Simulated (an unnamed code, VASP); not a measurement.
# HfTe6Mo in VASP and in the unnamed code

```
CELL_PARAMETERS angstrom
0.00000 4.62916 4.62916
4.62916 0.00000 4.62916
4.62916 4.62916 0.00000
ATOMIC_POSITIONS crystal
Hf 0.00000 0.00000 0.00000
Te 0.50000 0.00000 0.00000
Te 0.00000 0.50000 0.50000
Te 0.00000 0.50000 0.00000
Te 0.50000 0.00000 0.50000
Te 0.00000 0.00000 0.50000
Te 0.50000 0.50000 0.00000
Mo 0.50000 0.50000 0.50000
```

Alike in both runs: functional PBE; k mesh 3 × 3 × 3; occupations gaussian, width 0.2 eV; no spin polarisation.

The unnamed code relaxed the structure, and its values are those at the end. VASP's run is a single point on that final structure, the one shown.

```csv
,VASP,unnamed code
version,VASP 6.6.1,unnamed code
potentials or method,"VASP PAW PBE potentials, release 64 (Hf_pv, Te, Mo_sv)","scalar-relativistic, plane waves, PAW"
plane-wave cutoff (eV),500,420
valence electrons in the cell,60,136
```

|  | VASP | unnamed code | unnamed code less VASP |
| --- | --- | --- | --- |
| gap on the k mesh at the Fermi level (eV) | 0.18 | 0.18 | 0.000 |
| least direct gap on the mesh (eV) | 0.20 | 0.20 | -0.001 |
| pressure (GPa) | 0.6 | 0.7 | +0.16 |

The functional is the same, so the differences come from potentials, cutoffs and numerics. VASP's potentials hold 60 valence electrons a cell and the unnamed code's 136, so a difference there can come from the potentials and not from the codes.

Spin-orbit coupling is off throughout.

Cost of the runs:

- unnamed code: 27 s of wall time on 1 thread of an Intel Xeon Platinum 8259CL (Skylake/Cascade Lake), started by `dft run input.yaml --threads 1 --pin off --max-ram 2560MiB --backend cpu --events-out ev --progress --plain --runs-dir out`.

Each time is that of a single run on a host shared with other jobs, which can slow it. The unnamed code's time covers its whole relaxation, of 4 steps. The unnamed code was a development build. These times show the scale of the cost.
